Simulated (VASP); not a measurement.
The system is CdF2.

```xyz
3
Lattice="0.0000 2.6940 2.6940 2.6940 0.0000 2.6940 2.6940 2.6940 0.0000" Properties=species:S:1:pos:R:3 pbc="T T T"
Cd    0.0000    0.0000    0.0000
F     4.0410    4.0410    4.0410
F     1.3470    1.3470    1.3470
```

* Program: VASP 6.6.1
* Task: relaxation of cell and atoms
* Functional: RPBE
* Potentials or basis: VASP PAW PBE potentials, release 64 (Cd, F)
* Cutoff: 600 eV
* k mesh: 9 × 9 × 9
* Occupations: fermi-dirac, width 0.05 eV
* Spin: no spin polarisation

At the start: pressure 10.8 GPa; volume 13.03 Å³/atom.

Task: Where does the relaxation end?

Result: Over 3 steps the energy falls by 44.2 meV/atom and the volume is 14.48 Å³/atom (+11.1 %); space group Fm-3m (No. 225, to 0.1 Å) before and after.

Step by step:
```csv
step,energy change (eV),largest force (eV/Å),pressure (GPa),volume (Å³)
1,0.0000,0.0000,10.78,39.10
2,-0.1292,0.0000,-1.37,44.28
3,-0.1327,0.0000,0.05,43.45
```

Final structure:
```xyz
3
Lattice="0.0000 2.7904 2.7904 2.7904 0.0000 2.7904 2.7904 2.7904 0.0000" Properties=species:S:1:pos:R:3 pbc="T T T"
Cd    0.0000    0.0000    0.0000
F     4.1856    4.1856    4.1856
F     1.3952    1.3952    1.3952
```

Caveat: the PAW data sets were made with another functional, which shifts forces and pressure a little.

Run time: the RPBE cell relaxation behind this (3 atoms in its input) took 81 s of wall time on one MPI rank of Intel Xeon Platinum 8259CL (Skylake/Cascade Lake). The command was `mpirun -np 1 vasp_std > vasp.out`. The host was shared with other jobs, which can slow a run.
